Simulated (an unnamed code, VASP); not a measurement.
Pb in VASP and in the unnamed code

Contents of INCAR:

```
SYSTEM = Pb
PREC     = Accurate       ! precision mode
ENCUT    = 500            ! plane-wave cutoff, eV
EDIFF    = 1E-7           ! SCF threshold, eV
ISMEAR   = 0              ! smearing method
SIGMA    = 0.1            ! smearing width, eV
LREAL    = .FALSE.        ! projectors in reciprocal space
LASPH    = .TRUE.         ! aspherical terms in the spheres
NELM     = 120            ! most SCF steps
ALGO     = Normal         ! electronic algorithm
ISIF     = 3              ! what is computed and relaxed
LWAVE    = .FALSE.        ! write WAVECAR
LCHARG   = .FALSE.        ! write CHGCAR
GGA      = PS             ! functional
IBRION   = 2              ! ionic algorithm
NSW      = 80             ! ionic steps
EDIFFG   = -0.05          ! ionic threshold
GGA_COMPAT= .FALSE.      
NELMIN   = 4
```

KPOINTS

```
regular mesh
0
G
  10 10 10
  0 0 0
```

File POSCAR:

```
Pb
1.0
   -1.4914141638      1.4914141638      1.4914141638
    1.4914141638     -1.4914141638      1.4914141638
    1.4914141638      1.4914141638     -1.4914141638
Pb
1
Direct
    0.0000000000      0.0000000000      0.0000000000
```

Input for the unnamed code:

```yaml
crystal:
  lattice:
    - [-1.4914141638, 1.4914141638, 1.4914141638]
    - [1.4914141638, -1.4914141638, 1.4914141638]
    - [1.4914141638, 1.4914141638, -1.4914141638]
  atoms:
    - { symbol: Pb, position: [0.0, 0.0, 0.0] }
basis:
  ecutwfc: 420
kpoints:
  mp_grid: { grid: [10, 10, 10] }
hamiltonian:
  xc: pbesol
scf:
  occupations: { method: gaussian, width: 0.1 }
output:
  forces: true
  stress: true
  eigenvalues: true
relax:
  adjacent_minimum: "off"
  f_tol: 0.05
  max_steps: 60
  cell: { stress_tol: 0.5 }
```

Alike in both runs: task relaxation of cell and atoms; functional PBEsol; k mesh 10 × 10 × 10; occupations gaussian, width 0.1 eV; no spin polarisation.

|  | VASP | unnamed code |
| --- | --- | --- |
| version | VASP 6.6.1 | unnamed code |
| potentials or method | VASP PAW PBE potentials, release 64 (Pb_d), cutoff 500 eV | scalar-relativistic, plane waves, PAW |
| valence electrons in the cell | 14 | 14 |

|  | VASP | unnamed code | unnamed code less VASP |
| --- | --- | --- | --- |
| gap on the k mesh at the Fermi level, each at its own relaxed structure (eV) | none | none | - |
| relaxed volume (Å³/atom) | 29.56 | 29.78 | +0.222 |
| relaxed cell length with the largest relative difference (Å) | 3.374 | 3.382 | +0.0084 |

VASP's potentials were made for PBE, not for PBEsol. A gap of «none» marks a metal or a gap that the smearing closes.

Neither program's run includes spin-orbit coupling. Noted on VASP's run: the volume moved by over 15 %.
